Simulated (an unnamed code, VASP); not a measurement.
One calculation of Ta, two programs

```xyz
1
Lattice="1.4782 0.8534 2.4094 -1.4782 0.8534 2.4094 0.0000 -1.7069 2.4094" Properties=species:S:1:pos:R:3 pbc="T T T"
Ta    0.0000    0.0000    0.0000
```

Alike in both runs: functional PBEsol; k mesh 9 × 9 × 9; occupations gaussian, width 0.1 eV; no spin polarisation.

The unnamed code relaxed the structure, and its values are those at the end. VASP's run is a single point on that final structure, the one shown.

|  | VASP | unnamed code |
| --- | --- | --- |
| version | VASP 6.6.1 | unnamed code |
| potentials or method | VASP PAW PBE potentials, release 64 (Ta_pv), cutoff 500 eV | scalar-relativistic, plane waves, PAW |
| valence electrons in the cell | 11 | 13 |

|  | VASP | unnamed code | unnamed code less VASP |
| --- | --- | --- | --- |
| gap on the k mesh at the Fermi level (eV) | none | none | - |
| pressure (GPa) | 0.1 | 0.0 | -0.09 |

VASP's potentials were made for PBE, not for PBEsol. A gap of «none» marks a metal or a gap that the smearing closes. With one functional, cell and mesh, what is left measures potentials, basis and numerics. VASP's potentials hold 11 valence electrons a cell and the unnamed code's 13, so a difference there can come from the potentials and not from the codes.

Neither program's run includes spin-orbit coupling.
